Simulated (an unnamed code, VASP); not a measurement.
Zn3GeO in VASP and in the unnamed code

File INCAR:

```
SYSTEM = Zn3GeO
PREC = Accurate ; ENCUT = 600
EDIFF = 1E-6 ; ISMEAR = 0
SIGMA = 0.1 ; LREAL = .FALSE.
LASPH = .TRUE. ; NELM = 100
ALGO = Normal ; ISIF = 3
LWAVE = .FALSE. ; LCHARG = .FALSE.
GGA = PE ; IBRION = 2
NSW = 100 ; EDIFFG = -0.01
```

Contents of KPOINTS:

```
Automatic mesh
0
G
  10 10 10
  0 0 0
```

Contents of POSCAR:

```
Zn3GeO
1.0
    4.2812873200      0.0000000000      0.0000000000
    0.0000000000      4.2812873200      0.0000000000
    0.0000000000      0.0000000000      4.2812873200
Zn Ge O
3 1 1
Direct
    0.5000000000      0.5000000000      0.0000000000
    0.5000000000      0.0000000000      0.5000000000
    0.0000000000      0.5000000000      0.5000000000
    0.0000000000      0.0000000000      0.0000000000
    0.5000000000      0.5000000000      0.5000000000
```

Input for the unnamed code:

```yaml
crystal:
  lattice:
    - [4.28128732, 0.0, 0.0]
    - [0.0, 4.28128732, 0.0]
    - [0.0, 0.0, 4.28128732]
  atoms:
    - { symbol: Zn, position: [0.5, 0.5, 0.0] }
    - { symbol: Zn, position: [0.5, 0.0, 0.5] }
    - { symbol: Zn, position: [0.0, 0.5, 0.5] }
    - { symbol: Ge, position: [0.0, 0.0, 0.0] }
    - { symbol: O, position: [0.5, 0.5, 0.5] }
basis:
  ecutwfc: 420
kpoints:
  mp_grid: { grid: [10, 10, 10] }
hamiltonian:
  xc: pbe
scf:
  occupations: { method: gaussian, width: 0.1 }
output:
  forces: true
  stress: true
  eigenvalues: true
  write_density: true
  write_potential: true
  elf: true
  volumetric_format: npy
relax:
  adjacent_minimum: "off"
  f_tol: 0.01
  max_steps: 80
  cell: { stress_tol: 0.05 }
```

Change from the starting cell: species swapped into the Sm3AlN type (Pm-3m, No. 221).

Alike in both runs: task relaxation of cell and atoms; functional PBE; k mesh 10 × 10 × 10; occupations gaussian, width 0.1 eV; no spin polarisation.

```csv
,VASP,unnamed code
version,VASP 6.6.1,unnamed code
potentials or method,"VASP PAW PBE potentials, release 64 (Zn, Ge_d, O)","scalar-relativistic, plane waves, PAW"
plane-wave cutoff (eV),600,420
valence electrons in the cell,56,56
```

VASP gave:

```
gap on the k mesh at the Fermi level, each at its own relaxed structure (eV)  : none
relaxed volume (Å³/atom)                                                      : 15.18
relaxed length of the cell vector where the two differ most in proportion (Å) : 4.234
```

Problem. What did the unnamed code give for the same quantities?

Solution. gap on the k mesh at the Fermi level, each at its own relaxed structure (eV): none; relaxed volume (Å³/atom): 15.14; relaxed length of the cell vector where the two differ most in proportion (Å): 4.230.

A gap of «none» marks a metal or a gap that the smearing closes.

Cost of the runs:

- unnamed code: 96 s of wall time on 1 thread of an Arm Neoverse N1, started by `dft run input.yaml --threads 1 --pin off --max-ram 2560MiB --backend cpu --events-out ev --progress --plain --runs-dir out`.

Each time is that of a single run on a shared host, so it is rough. The unnamed code's time covers its whole relaxation, of 5 steps. The unnamed code was a development build. These times show the scale of the cost.
